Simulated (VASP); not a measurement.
**H4C: single point with r2SCAN+D3(BJ)**

System: H4C.

```
CELL_PARAMETERS angstrom
7.68347 0.00000 0.00000
0.00000 7.68347 0.00000
0.00000 0.00000 7.68347
ATOMIC_POSITIONS crystal
C 0.11100 0.76182 0.34923
C 0.10333 0.41792 0.90503
C 0.44958 0.10886 0.85286
C 0.60592 0.91380 0.27242
C 0.90382 0.85027 0.78841
C 0.80333 0.39097 0.27706
C 0.47074 0.65491 0.66773
C 0.29877 0.29437 0.38483
H 0.19149 0.87235 0.39010
H 0.05301 0.70749 0.46691
H 0.17601 0.65369 0.28900
H 0.00070 0.79814 0.26941
H 0.05604 0.50934 0.00336
H 0.06682 0.45703 0.77819
H 0.06501 0.28304 0.92574
H 0.24406 0.41658 0.89903
H 0.39172 0.16771 0.96542
H 0.36399 0.01995 0.77870
H 0.56304 0.03224 0.88427
H 0.48157 0.21221 0.76292
H 0.56759 0.97340 0.39064
H 0.66642 0.99505 0.17985
H 0.49074 0.86104 0.21325
H 0.68731 0.80531 0.30180
H 0.91518 0.94784 0.88090
H 0.85746 0.72918 0.84938
H 0.03573 0.82431 0.74039
H 0.82566 0.89264 0.67623
H 0.73676 0.38388 0.15496
H 0.85690 0.26584 0.31579
H 0.71189 0.41634 0.38231
H 0.90965 0.48557 0.28812
H 0.51481 0.73385 0.77478
H 0.36861 0.57889 0.72238
H 0.57349 0.57641 0.61108
H 0.42450 0.73210 0.56035
H 0.33586 0.41610 0.43713
H 0.28870 0.19984 0.49329
H 0.40184 0.23869 0.30687
H 0.17568 0.29252 0.32034
```

```json
{"Program": "VASP 6.6.1", "Task": "single point", "Functional": "r2SCAN", "Dispersion": "D3(BJ)", "Potentials or basis": "VASP PAW PBE potentials, release 64 (C, H)", "Cutoff": "580 eV", "k mesh": "1 × 1 × 1", "Occupations": "fermi-dirac, width 0.05 eV", "Spin": "no spin polarisation", "Dipole correction": "no", "Further INCAR settings": "LREAL = Auto; ALGO = Normal; EDIFF = 1e-06; NBANDS = 58"}
```

```
Pressure                   : 1.4 GPa
Largest force              : 2.240 eV/Å
Band gap on the k mesh     : 8.09 eV
Dispersion energy per atom : -0.015 eV
```

Forces in eV/Å, atoms in the order of the input:
```
C   -0.696 -0.090  0.905
C    0.593 -0.370  0.541
C   -0.200 -0.577 -1.121
C   -0.609 -1.044 -0.177
C    0.384 -1.631 -1.483
C    0.477 -0.135  1.575
C    0.376  0.109 -0.246
C    0.316 -2.018  0.919
H   -0.032 -0.312 -0.493
H    0.022  0.033  0.150
H    0.694  0.005 -0.352
H    0.042  0.410 -0.288
H    0.056 -0.331 -0.147
H   -0.723  0.386 -1.014
H   -0.305  0.145  0.229
H    0.301  0.141  0.423
H   -0.364 -0.186  0.451
H   -0.125  0.403  0.630
H    0.378  0.106  0.221
H    0.368  0.248 -0.159
H   -0.062  0.821  0.784
H    0.598  0.978 -0.494
H   -0.542 -0.178 -0.294
H    0.632 -0.599  0.199
H   -0.076  1.521  1.389
H   -0.162  0.428 -0.321
H   -0.142 -0.010  0.033
H   -0.010 -0.228  0.446
H   -0.046  0.132 -0.575
H    0.148 -0.286 -0.417
H   -0.261  0.340 -0.136
H   -0.408 -0.076 -0.455
H    0.516  0.406  0.005
H   -0.638 -0.711 -0.127
H    0.208 -0.275  0.399
H   -0.396  0.472 -0.070
H    0.138  1.016  0.228
H   -0.115  0.473 -0.133
H    0.114  0.212 -0.516
H   -0.448  0.272 -0.508
```

Stress tensor (GPa, compression positive):
```
 1.64 -0.16  0.04
-0.16  1.32  0.14
 0.04  0.14  1.19
```

Levels at points of the mesh, in eV from the valence-band top:
| k point | band 29 | band 30 | band 31 | band 32 | band 33 | band 34 | band 35 | band 36 |
| --- | --- | --- | --- | --- | --- | --- | --- | --- |
| (0.00, 0.00, 0.00) | -0.12 | -0.10 | -0.07 | 0.00 | 8.09 | 10.16 | 10.33 | 10.39 |

Run time: 5 min on 1 thread of AMD EPYC (Zen 3), on a shared host, peak memory 0.5 GiB.

Caveat: the k points lie up to 0.82 Å⁻¹ apart; the PAW data sets were made with another functional, which shifts forces and pressure a little.
